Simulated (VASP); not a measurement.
# PrMgH (P4/mmm) in VASP: single point with PBE

Aim: the single point of PrMgH with PBE.

Program: VASP 6.6.1. These are calculated values, not measurements. Logs are shortened: lines on timing, memory, paths and dates and some standing lists are left out, and cuts for length are marked.

**1. The cell of the first run**

Symmetry: P4/mmm, No. 123, tetragonal system. The conventional cell has a = 3.539 Å, b = 3.539 Å, c = 4.749 Å, α = 90.00°, β = 90.00°, γ = 90.00°. Within 3.1 Å of Pr (site symmetry 4/mmm) lie 2 H at 2.37 Å. Mg (site symmetry 4/mmm) has 4 H at 2.50 Å within 3.3 Å. H (site symmetry 4/mmm) has 2 Pr at 2.37 Å and 4 Mg at 2.50 Å within 3.1 Å.

The cell was generated, and may not be a known phase.

**2. Single point, PBE**

Contents of INCAR:

```
SYSTEM = PrMgH
  ALGO = All
  EDIFF = 1E-6
  ENCUT = 690
  GGA = PE
  GGA_COMPAT = .False.
  ISEARCH = 1
  ISIF = 2
  ISMEAR = 0
  KPAR = 4
  LASPH = .True.
  LCHARG = .True.
  LMAXMIX = 6
  LREAL = .False.
  LVHAR = .True.
  LWAVE = .False.
  NBANDS = 15
  NELM = 300
  PREC = Accurate
  SIGMA = 0.1
```

Contents of KPOINTS:

```
k-points
0
Gamma
  14 14 10
  0 0 0
```

Contents of POSCAR:

```
PrMgH
1.0
    3.5393702019      0.0000000000      0.0000000000
    0.0000000000      3.5393702019      0.0000000000
    0.0000000000      0.0000000000      4.7485504365
Pr Mg H
1 1 1
Direct
    0.0000000000      0.0000000000      0.0000000000
    0.5000000000      0.5000000000      0.5000000000
    0.0000000000      0.0000000000      0.5000000000
```

Potentials or basis: VASP PAW PBE potentials, release 64 (Pr, Mg, H).

The run is started by

```
> cat potpaw_PBE.64/Pr/POTCAR potpaw_PBE.64/Mg/POTCAR potpaw_PBE.64/H/POTCAR > POTCAR
> mpirun -np 4 vasp_std > vasp.out
```

OUTCAR:

```text
SYSTEM = PrMgH
   EDIFF = 1E-6
   ENCUT = 690
   GGA = PE
   ISIF = 2
   ISMEAR = 0
   LASPH = .True.
   LREAL = .False.
   NELM = 300
   PREC = Accurate

 ion  position               nearest neighbor table
   1  0.000  0.000  0.000-   2 3.45   2 3.45   2 3.45   2 3.45   2 3.45   2 3.45   2 3.45   2 3.45

   2  0.500  0.500  0.500-   1 3.45   1 3.45   1 3.45   1 3.45   1 3.45   1 3.45   1 3.45   1 3.45

   3  0.000  0.000  0.500-

  LATTYP: Found a simple tetragonal cell.
 ALAT       =     3.5393702019
 C/A-ratio  =     1.3416371178

  Lattice vectors:

 A1 = (   3.5393702019,   0.0000000000,   0.0000000000)
 A2 = (   0.0000000000,   3.5393702019,   0.0000000000)
 A3 = (   0.0000000000,   0.0000000000,   4.7485504365)

Analysis of symmetry for initial positions (statically):
=====================================================================
 Subroutine PRICEL returns:
 Original cell was already a primitive cell.

 Routine SETGRP: Setting up the symmetry group for a
 simple tetragonal supercell.

 Subroutine GETGRP returns: Found 16 space group operations
 (whereof 16 operations were pure point group operations)
 out of a pool of 16 trial point group operations.

The static configuration has the point symmetry D_4h.

Analysis of symmetry for dynamics (positions and initial velocities):
=====================================================================
 Subroutine PRICEL returns:
 Original cell was already a primitive cell.

 Routine SETGRP: Setting up the symmetry group for a
 simple tetragonal supercell.

 Subroutine GETGRP returns: Found 16 space group operations
 (whereof 16 operations were pure point group operations)
 out of a pool of 16 trial point group operations.

The dynamic configuration has the point symmetry D_4h.

 Subroutine INISYM returns: Found 16 space group operations
 (whereof 16 operations are pure point group operations),
 and found     1 'primitive' translations

----------------------------------------------------------------------------------------

                                     Primitive cell

  volume of cell :      59.4858

  direct lattice vectors                    reciprocal lattice vectors
     3.539370202  0.000000000  0.000000000     0.282536141  0.000000000  0.000000000
     0.000000000  3.539370202  0.000000000     0.000000000  0.282536141  0.000000000
     0.000000000  0.000000000  4.748550437     0.000000000  0.000000000  0.210590582

  length of vectors
     3.539370202  3.539370202  4.748550437     0.282536141  0.282536141  0.210590582

[... 95 lines left out ...]
   EMIN   =  10.00;   EMAX   =-10.00  energy-range for DOS
   EFERMI =   0.00;   METHOD = LEGACY
   ISMEAR =     0;   SIGMA  =   0.10  broadening in eV -4-tet -1-fermi 0-gaus
   EFERMI_NEDOS =   21; number of points for ismear=-14 and -15
   IALGO  =     58    algorithm
   IMIX   =      4    mixing-type and parameters
     AMIX     =   0.40;   BMIX     =  1.00
     AMIX_MAG =   1.60;   BMIX_MAG =  1.00
  volume/ion in A,a.u.               =      19.83       133.81
  Fermi-wavevector in a.u.,A,eV,Ry     =   1.056762  1.996990 15.194248  1.116746
  Thomas-Fermi vector in A             =   2.192010
   LORBIT       =      0    0 simple, 1 ext, 2 COOP (PROOUT), +10 PAW based schemes
   GGA     = PE    functional components
   LHFCALC =     F    Hartree Fock is set to
   AEXX    =    0.0000 exact exchange contribution
   IVDW    =     0    specifies the selected vdW correction
   LEPSILON=     F    determine dielectric tensor
   LRPA    =     F    only Hartree local field effects (RPA)
 non-spin polarized calculation
 Gauss-broadening in eV      SIGMA  =   0.10
  energy-cutoff  :      690.00
  volume of cell :       59.49
 maximum number of plane-waves:      2476
   NGX = 15   NGY = 15   NGZ = 21

 number of electron      15.9999996 magnetization

 Free energy of the ion-electron system (eV)
  ---------------------------------------------------
  ext. energy  EPLUGINS =         0.00000000
  ---------------------------------------------------
  free energy    TOTEN  =       -10.06990672 eV

  energy without entropy =       -9.98756479  energy(sigma->0) =      -10.02873575

 E-fermi :   4.4702     XC(G=0):  -9.5107

 val. band max:        4.4647092534   @ k =   0.0000   0.0000   0.4000
 cond. band min:       4.4643431133   @ k =   0.3571   0.0000   0.2000
 fundamental gap:     -0.0003661401
 Fermi energy:         4.4702173240

 k-point     1 :       0.0000    0.0000    0.0000
  band No.  band energies     occupation
      1     -31.3540      2.00000
      2     -13.3952      2.00000
      3     -12.9741      2.00000
      4     -12.9741      2.00000
      5      -2.2106      2.00000
      6       2.4210      2.00000
      7       4.2354      1.99903
      8       4.4409      1.25752
      9       4.4807      0.80625
     10       4.6028      0.04723
     11       4.6028      0.04723
     12       4.7762      0.00001
     13       4.8203      0.00000
     14       4.8203      0.00000
[... 401 lines left out ...]
      2     -13.6678      2.00000
      3     -13.2585      2.00000
      4     -13.2560      2.00000
      5      -0.6980      2.00000
      6       2.9612      2.00000
      7       4.3700      1.82604
      8       4.4093      1.56164
      9       4.5531      0.20525
     10       4.5779      0.10599
     11       4.6449      0.01024
     12       4.6827      0.00189
     13       4.7088      0.00052
     14       5.1010      0.00000
     15       5.5442      0.00000

 [... further k-points ...]

------------------------ aborting loop because EDIFF is reached ----------------------------------------

  FORCE on cell =-STRESS in cart. coord.  units (eV):
  Direction    XX          YY          ZZ          XY          YZ          ZX
  --------------------------------------------------------------------------------------
  -------------------------------------------------------------------------------------
  Total       -1.4737355     -1.4737355     -1.8488819      0.0000000     -0.0000000      0.0000000
  in kB      -39.6932891    -39.6932891    -49.7974063      0.0000000     -0.0000000      0.0000000
  external PRESSURE =     -43.0613281 kB  Pullay stress =       0.0000000 kB

 VOLUME and BASIS-vectors are now :
 -----------------------------------------------------------------------------
  energy-cutoff  :      690.00
  volume of cell :       59.49
      direct lattice vectors                 reciprocal lattice vectors
     3.539370202  0.000000000  0.000000000     0.282536141  0.000000000  0.000000000
     0.000000000  3.539370202  0.000000000     0.000000000  0.282536141  0.000000000
     0.000000000  0.000000000  4.748550437     0.000000000  0.000000000  0.210590582

 POSITION                                       TOTAL-FORCE (eV/Angst)
 -----------------------------------------------------------------------------------
      0.00000      0.00000      0.00000         0.000000      0.000000      0.000000
      1.76969      1.76969      2.37428         0.000000      0.000000      0.000000
      0.00000      0.00000      2.37428         0.000000      0.000000      0.000000
 -----------------------------------------------------------------------------------
    total drift:                               -0.000000     -0.000000     -0.000000

  FREE ENERGIE OF THE ION-ELECTRON SYSTEM (eV)
  ---------------------------------------------------
  free  energy   TOTEN  =       -10.0699067184 eV

  energy  without entropy=       -9.9875768791  energy(sigma->0) =      -10.02874180
```

OSZICAR:

```text
N       E                     dE             d eps       ncg     rms           ort
DAV:   1     0.139955809093E+03    0.13996E+03   -0.82921E+03  3240   0.280E+03
DAV:   2     0.569758727601E+01   -0.13426E+03   -0.12753E+03  3240   0.267E+02
[... 13 lines left out ...]
CGA: 105    -0.100698987281E+02   -0.98527E-06   -0.91635E-06  3240   0.929E-05  -0.406E-06
CGA: 106    -0.100699010575E+02   -0.23294E-05   -0.23289E-05  3240   0.416E-05   0.811E-07
CGA: 107    -0.100699034964E+02   -0.24389E-05   -0.23869E-05  3240   0.568E-05   0.169E-06
CGA: 108    -0.100699041768E+02   -0.68047E-06   -0.62623E-06  3240   0.624E-05  -0.288E-06
CGA: 109    -0.100699058586E+02   -0.16817E-05   -0.16798E-05  3240   0.228E-05   0.143E-06
CGA: 110    -0.100699067184E+02   -0.85983E-06   -0.84252E-06  3240   0.467E-05   0.194E-06
   1 F= -.10069907E+02 E0= -.10028742E+02  d E =-.823298E-01
```

stdout:

```text
POSCAR found type information on POSCAR PrMgH
 POSCAR found :  3 types and       3 ions
 scaLAPACK will be used
 LDA part: xc-table for (Slater+PW92), standard interpolation
 POSCAR, INCAR and KPOINTS ok, starting setup
[... 90 lines left out ...]
  energies along line   0.53923E-04  -0.53923E-04   0.47507E+00  -0.82757E-01  -0.59172E-01  -0.73806E-01
 gam= 0.600 g(H,U,f)=  0.218E+01 0.204E+00 0.124E+00 ort(H,U,f) =-0.857E+00 0.608E+00 0.141E+00
 gam= 0.600 trial= 0.124  step=  0.0519 mean=  0.1237
 gam= 1.200 g(H,U,f)=  0.193E+01 0.785E+00 0.296E+00 ort(H,U,f) = 0.660E+00-0.624E+00 0.862E-01
 gam= 1.200 trial= 0.116  step=  0.0660 mean=  0.1165
 gam= 1.526 g(H,U,f)=  0.177E+01 0.226E+01 0.561E+00 ort(H,U,f) = 0.521E+00-0.724E+00 0.344E+00
 gam= 1.526 trial= 0.111  step=  0.0466 mean=  0.1114
 gam= 0.913 g(H,U,f)=  0.183E+01 0
```

Run time: 4.9 min. Hardware: 4 MPI ranks of Intel Xeon Platinum 8488C (Sapphire Rapids), shared host; peak memory 0.76 GiB.

What came out:

| Item | Value |
| --- | --- |
| Free energy | -10.0699 eV |
| Pressure | -4.3 GPa |
| Band gap on the k mesh | zero (bands 8 and 9 overlap by 0.31 eV) |

Caveat: the cell stands under tension; spin-orbit coupling is left out, which moves the levels of the heavy elements; semilocal functionals describe open f shells poorly, which spoils levels, moments and volumes. Spin polarisation is off, so any magnetic state and its effect on volume and gap are missing.
